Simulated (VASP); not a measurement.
# AlCo (P4/mmm) in VASP: a series of runs, part 2 of 3

VASP 6.6.1. The steps go on from the part before.

## Step 3: Single point, PBEsol

This run uses another cell than the first one, of the same volume but with other edges.

Input file INCAR:

```
PREC     = Accurate       # precision mode
ENCUT    = 520            # plane-wave cutoff, eV
EDIFF    = 1E-6           # SCF threshold, eV
ISMEAR   = 0              # smearing method
SIGMA    = 0.15           # smearing width, eV
LREAL    = False          # projectors in reciprocal space
LASPH    = True           # aspherical terms in the spheres
NELM     = 80             # most SCF steps
ALGO     = Fast           # electronic algorithm
ISIF     = 2              # what is computed and relaxed
LWAVE    = False          # write WAVECAR
LCHARG   = False          # write CHGCAR
GGA      = PS             # functional
NBANDS   = 13             # bands
```

Input file KPOINTS:

```
regular mesh
0
Gamma
  24 24 24
```

Input file POSCAR:

```
AlCo
1.0
    2.7343213276      0.0000000000      0.0000000000
    0.0000000000      2.7343213276      0.0000000000
    0.0000000000      0.0000000000      3.0077534603
Al Co
1 1
Direct
    0.0000000000      0.0000000000      0.0000000000
    0.5000000000      0.5000000000      0.5000000000
```

Potentials or basis: VASP PAW PBE potentials, release 64 (Al, Co).

Command:

```
cat potpaw_PBE.64/Al/POTCAR potpaw_PBE.64/Co/POTCAR > POTCAR
mpirun -np 1 vasp_std > vasp.out
```

OUTCAR:

```text
PREC = Accurate
   ENCUT = 520
   EDIFF = 1E-6
   ISMEAR = 0
   LREAL = False
   LASPH = True
   NELM = 80
   ISIF = 2
   GGA = PS

 ion  position               nearest neighbor table
   1  0.000  0.000  0.000-   2 2.45   2 2.45   2 2.45   2 2.45   2 2.45   2 2.45   2 2.45   2 2.45

   2  0.500  0.500  0.500-   1 2.45   1 2.45   1 2.45   1 2.45   1 2.45   1 2.45   1 2.45   1 2.45

  LATTYP: Found a simple tetragonal cell.
 ALAT       =     2.7343213276
 C/A-ratio  =     1.1000000000

  Lattice vectors:

 A1 = (   2.7343213276,   0.0000000000,   0.0000000000)
 A2 = (   0.0000000000,   2.7343213276,   0.0000000000)
 A3 = (   0.0000000000,   0.0000000000,   3.0077534603)

Analysis of symmetry for initial positions (statically):
=====================================================================
 Subroutine PRICEL returns:
 Original cell was already a primitive cell.

 Routine SETGRP: Setting up the symmetry group for a
 simple tetragonal supercell.

 Subroutine GETGRP returns: Found 16 space group operations
 (whereof 16 operations were pure point group operations)
 out of a pool of 16 trial point group operations.

The static configuration has the point symmetry D_4h.

Analysis of symmetry for dynamics (positions and initial velocities):
=====================================================================
 Subroutine PRICEL returns:
 Original cell was already a primitive cell.

 Routine SETGRP: Setting up the symmetry group for a
 simple tetragonal supercell.

 Subroutine GETGRP returns: Found 16 space group operations
 (whereof 16 operations were pure point group operations)
 out of a pool of 16 trial point group operations.

The dynamic configuration has the point symmetry D_4h.

 Subroutine INISYM returns: Found 16 space group operations
 (whereof 16 operations are pure point group operations),
 and found     1 'primitive' translations

----------------------------------------------------------------------------------------

                                     Primitive cell

  volume of cell :      22.4875

  direct lattice vectors                    reciprocal lattice vectors
     2.734321328  0.000000000  0.000000000     0.365721464  0.000000000  0.000000000
     0.000000000  2.734321328  0.000000000     0.000000000  0.365721464  0.000000000
     0.000000000  0.000000000  3.007753460     0.000000000  0.000000000  0.332474059

  length of vectors
     2.734321328  2.734321328  3.007753460     0.365721464  0.365721464  0.332474059

  position of ions in fractional coordinates (direct lattice)
     0.000000000  0.000000000  0.000000000
     0.500000000  0.500000000  0.500000000

  ion indices of the primitive-cell ions
   primitive index   ion index
                 1           1
                 2           2

----------------------------------------------------------------------------------------

 KPOINTS: regular mesh

Automatic generation of k-mesh.
 Grid dimensions read from file:
 generate k-points for:   24   24   24

 Generating k-lattice:

  Cartesian coordinates                     Fractional coordinates (reciprocal lattice)
     0.015238394  0.000000000  0.000000000     0.041666667  0.000000000  0.000000000
     0.000000000  0.015238394  0.000000000     0.000000000  0.041666667  0.000000000
     0.000000000  0.000000000  0.013853086     0.000000000  0.000000000  0.041666667

  Length of vectors
     0.015238394  0.015238394  0.013853086

  Shift w.r.t. Gamma in fractional coordinates (k-lattice)
     0.000000000  0.000000000  0.000000000

 Subroutine IBZKPT returns following result:
 ===========================================

 Found   1183 irreducible k-points:

 Following reciprocal coordinates:
            Coordinates               Weight
  0.000000  0.000000  0.000000      1.000000
  0.041667  0.000000  0.000000      4.000000
  0.083333  0.000000  0.000000      4.000000
  0.125000  0.000000  0.000000      4.000000
  0.166667  0.000000  0.000000      4.000000
  0.208333  0.000000  0.000000      4.000000
[... 16 lines left out ...]
  0.416667  0.041667  0.000000      8.000000
  0.458333  0.041667  0.000000      8.000000
 [... further k-points ...]
   k-points           NKPTS =   1183   k-points in BZ     NKDIM =   1183   number of bands    NBANDS=     13
   number of dos      NEDOS =    301   number of ions     NIONS =      2
   total plane-waves  NPLWV =   9600
   dimension x,y,z NGX =    20 NGY =   20 NGZ =   24
   dimension x,y,z NGXF=    40 NGYF=   40 NGZF=   48
   ions per type =               1   1
   NGX,Y,Z   is equivalent  to a cutoff of  12.16, 12.16, 13.27 a.u.
   NGXF,Y,Z  is equivalent  to a cutoff of  24.32, 24.32, 26.53 a.u.
 SYSTEM =  unknown system
   PREC   = accura    normal or accurate (medium, high low for compatibility)
   ISTART =      0    job   : 0-new  1-cont  2-samecut
   ICHARG =      2    charge: 1-file 2-atom 10-const
   ISPIN  =      1    spin polarized calculation?
   LNONCOLLINEAR =      F non collinear calculations
   LSORBIT =      F    spin-orbit coupling
   LASPH  =      T    aspherical Exc in radial PAW
   ENCUT  =  520.0 eV  38.22 Ry    6.18 a.u.   5.08  5.08  5.59*2*pi/ulx,y,z
   NELM   =     80;   NELMIN=  2; NELMDL= -5     # of ELM steps
   EDIFF  = 0.1E-05   stopping-criterion for ELM
   LREAL  =      F    real-space projection
   EDIFFG = 0.1E-04   stopping-criterion for IOM
   NSW    =      0    number of steps for IOM
   IBRION =     -1    ionic relax: 0-MD 1-quasi-New 2-CG
   NFREE  =      0    steps in history (QN), initial steepest desc. (CG)
   ISIF   =      2    stress and relaxation
   ISYM   =      2    0-nonsym 1-usesym 2-fastsym
   POTIM  = 0.5000    time-step for ionic-motion
   TEBEG  =    0.0;   TEEND  =   0.0 temperature during run
   PSTRESS=    0.0 pullay stress
   NELECT =      12.0000    total number of electrons
   NUPDOWN=      -1.0000    fix difference up-down
   EMIN   =  10.00;   EMAX   =-10.00  energy-range for DOS
   EFERMI =   0.00;   METHOD = LEGACY
   ISMEAR =     0;   SIGMA  =   0.15  broadening in eV -4-tet -1-fermi 0-gaus
   EFERMI_NEDOS =   21; number of points for ismear=-14 and -15
   IALGO  =     68    algorithm
   IMIX   =      4    mixing-type and parameters
     AMIX     =   0.40;   BMIX     =  1.00
     AMIX_MAG =   1.60;   BMIX_MAG =  1.00
  volume/ion in A,a.u.               =      11.24        75.88
  Fermi-wavevector in a.u.,A,eV,Ry     =   1.327868  2.509306 23.990236  1.763233
  Thomas-Fermi vector in A             =   2.457148
   LORBIT       =      0    0 simple, 1 ext, 2 COOP (PROOUT), +10 PAW based schemes
   GGA     = PS    functional components
   LHFCALC =     F    Hartree Fock is set to
   AEXX    =    0.0000 exact exchange contribution
   IVDW    =     0    specifies the selected vdW correction
   LEPSILON=     F    determine dielectric tensor
   LRPA    =     F    only Hartree local field effects (RPA)
 non-spin polarized calculation
 RMM-DIIS sequential band-by-band and
 Gauss-broadening in eV      SIGMA  =   0.15
  energy-cutoff  :      520.00
  volume of cell :       22.49
 maximum number of plane-waves:       624
   NGX = 11   NGY = 11   NGZ = 11

 number of electron      12.0000003 magnetization

 Free energy of the ion-electron system (eV)
  ---------------------------------------------------
  ext. energy  EPLUGINS =         0.00000000
  ---------------------------------------------------
  free energy    TOTEN  =       -13.03034730 eV

  energy without entropy =      -13.01959801  energy(sigma->0) =      -13.02497266

 E-fermi :  10.6396     XC(G=0): -12.5259

 val. band max:       10.6377941141   @ k =   0.0417   0.0000   0.3750
 cond. band min:      10.6411204329   @ k =   0.4583   0.4583   0.3333
 fundamental gap:      0.0033263189
 Fermi energy:        10.6396458873

 k-point     1 :       0.0000    0.0000    0.0000
  band No.  band energies     occupation
      1      -0.4380      2.00000
      2       7.6432      2.00000
      3       7.8164      2.00000
      4       9.9281      2.00000
      5       9.9281      2.00000
      6      10.2577      1.99968
      7      14.7339      0.00000
      8      18.1587      0.00000
      9      18.1587      0.00000
     10      19.0677      0.00000
     11      20.0208      0.00000
     12      26.8687      0.00000
     13      32.2028      0.00000
[... 353 lines left out ...]
 k-point    24 :       0.4583    0.0417    0.0000
  band No.  band energies     occupation
      1       3.6067      2.00000
      2       4.9777      2.00000
      3       8.4027      2.00000
      4       8.6612      2.00000
      5       9.3443      2.00000
      6      10.0544      2.00000
      7      11.3605      0.00000
      8      19.0369      0.00000
      9      19.4356      0.00000
     10      21.7785      0.00000
     11      22.1485      0.00000
     12      24.1389      0.00000
     13      25.7302      0.00000

 [... further k-points ...]
[... 5 lines left out ...]
  --------------------------------------------------------------------------------------
  -------------------------------------------------------------------------------------
  Total        0.6654916      0.6654916     -0.9403761      0.0000000      0.0000000      0.0000000
  in kB       47.4145682     47.4145682    -66.9993896      0.0000000      0.0000000      0.0000000
  external PRESSURE =       9.2765823 kB  Pullay stress =       0.0000000 kB

 VOLUME and BASIS-vectors are now :
 -----------------------------------------------------------------------------
  energy-cutoff  :      520.00
  volume of cell :       22.49
      direct lattice vectors                 reciprocal lattice vectors
     2.734321328  0.000000000  0.000000000     0.365721464  0.000000000  0.000000000
     0.000000000  2.734321328  0.000000000     0.000000000  0.365721464  0.000000000
     0.000000000  0.000000000  3.007753460     0.000000000  0.000000000  0.332474059

 POSITION                                       TOTAL-FORCE (eV/Angst)
 -----------------------------------------------------------------------------------
      0.00000      0.00000      0.00000         0.000000      0.000000      0.000000
      1.36716      1.36716      1.50388         0.000000      0.000000      0.000000
 -----------------------------------------------------------------------------------
    total drift:                               -0.000000      0.000000      0.000000

  FREE ENERGIE OF THE ION-ELECTRON SYSTEM (eV)
  ---------------------------------------------------
  free  energy   TOTEN  =       -13.0303473024 eV

  energy  without entropy=      -13.0195980098  energy(sigma->0) =      -13.02497266
```

Run time: 2.4 min. Hardware: 1 thread of AMD EPYC 9R45 (Zen 5), shared host; peak memory 0.42 GiB.

What came out:

```yaml
Free_energy: -13.0303 eV
Pressure: 0.9 GPa
Band_gap_on_the_k_mesh: zero (bands 6 and 7 overlap by 2.62 eV)
```

Stress tensor (GPa, compression positive):
```
 4.74  0.00  0.00
 0.00  4.74  0.00
 0.00  0.00 -6.70
```

Caveat: the stress differs along the axes, from -7 to 5 GPa; the PAW data sets were made with another functional, which shifts forces and pressure a little; the run has no spin polarisation. Spin polarisation is off, so any magnetic state and its effect on volume and gap are missing.

(Continued in part 3 of 3.)
